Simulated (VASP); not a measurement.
Here is a VASP 6.6.1 calculation.

File INCAR:

```
PREC = Accurate
ENCUT = 520
EDIFF = 1E-7
ISMEAR = 0
SIGMA = 0.02
LREAL = F
LASPH = T
NELM = 60
ALGO = Normal
ISIF = 2
LWAVE = F
LCHARG = F
GGA = PE
NBANDS = 28
```

KPOINTS

```
Automatic mesh
0
Gamma
  8 8 8
```

The input POSCAR:

```
BaTiO3
1.0
    4.0188315415      0.0000000000      0.0000000000
    0.0000000000      4.0188315415      0.0000000000
    0.0000000000      0.0000000000      4.0188315415
Ba Ti O
1 1 3
Direct
    0.5000000000      0.5000000000      0.5000000000
    0.0000000000      0.0000000000      0.0000000000
    0.5000000000      0.0000000000      0.0000000000
    0.0000000000      0.5000000000      0.0000000000
    0.0000000000      0.0000000000      0.5000000000
```

Potentials or basis: VASP PAW PBE potentials, release 64 (Ba_sv, Ti_sv, O).

Run with:

```bash
$ cat potpaw_PBE.64/Ba_sv/POTCAR potpaw_PBE.64/Ti_sv/POTCAR potpaw_PBE.64/O/POTCAR > POTCAR
$ mpirun -np 1 vasp_std > vasp.out
```

Problem. Predict the band gap on the k mesh.

Solution. 1.72 eV (least direct gap 1.88 eV).

Problem. Predict the pressure.

Solution. 1.8 GPa.

Caveat: spin-orbit coupling is left out, which moves the levels of the heavy elements. A k mesh can miss the band edges.

Run time: the PBE single point behind this (5 atoms in its input) took 60 s (wall time) on one MPI rank of Intel Xeon 8481C. The host was shared with other jobs.
